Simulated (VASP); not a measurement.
Wanted: the native input for a VASP 6.6.1 run.

* Task: density of states
* Functional: PBE
* Potentials or basis: VASP PAW PBE potentials, release 64 (Bi_d)
* Cutoff: 520 eV
* k mesh: 9 × 9 × 1
* Occupations: fermi-dirac, width 0.05 eV
* Spin: no spin polarisation
* Dipole correction: yes
* k mesh for the DOS: 14 × 14 × 1
* Occupations for the DOS: tetrahedron
* Further INCAR settings: ALGO = Normal; EDIFF = 1e-06

Sheet: Bi, a sheet with vacuum.

```xyz
1
Lattice="3.1293 0.0000 0.0000 0.0000 3.1293 0.0000 0.0000 0.0000 23.8000" Properties=species:S:1:pos:R:3 pbc="T T T"
Bi    1.5647    1.5647    7.0001
```

One way to write it, as run:

POSCAR

```
Bi
1.0
    3.1293200000      0.0000000000      0.0000000000
    0.0000000000      3.1293200000      0.0000000000
    0.0000000000      0.0000000000     23.8000000000
Bi
1
Direct
    0.5000000000      0.5000000000      0.2941200000
```

INCAR.step1

```
PREC = Accurate ; ENCUT = 520
EDIFF = 1E-6 ; ISMEAR = -1
SIGMA = 0.05 ; LREAL = False
LASPH = True ; NELM = 80
ALGO = Normal ; ISIF = 2
LWAVE = False ; LCHARG = True
LDIPOL = True ; IDIPOL = 3
DIPOL = 0.5 0.5 0.294 ; GGA = PE
NBANDS = 14
```

KPOINTS.step1

```
Automatic mesh
0
Gamma
  9 9 1
```

INCAR.step2

```
PREC = Accurate ; ENCUT = 520
EDIFF = 1E-6 ; ISMEAR = -5
SIGMA = 0.05 ; LREAL = False
LASPH = True ; NELM = 80
ALGO = Normal ; ISIF = 2
LWAVE = False ; LCHARG = False
LDIPOL = True ; IDIPOL = 3
DIPOL = 0.5 0.5 0.294 ; GGA = PE
LORBIT = 11 ; NEDOS = 2001
ICHARG = 11
```

KPOINTS.step2

```
Automatic mesh
0
Gamma
  14 14 1
```

Potentials or basis: VASP PAW PBE potentials, release 64 (Bi_d).

Command:

```sh
$ cat potpaw_PBE.64/Bi_d/POTCAR > POTCAR
$ cp INCAR.step1 INCAR
$ cp KPOINTS.step1 KPOINTS
$ mpirun -np 1 vasp_std > vasp.out
$ cp INCAR.step2 INCAR
$ cp KPOINTS.step2 KPOINTS
$ mpirun -np 1 vasp_std > vasp.out
```

Results of the run:

```
Valence electrons inside the program's atomic spheres : Bi 12.77
```

Caveat: spin-orbit coupling is left out, which moves the levels of the heavy elements.

It took 71 s on 1 thread of Intel Xeon 6975P-C, on a shared host, peak memory 0.32 GiB.
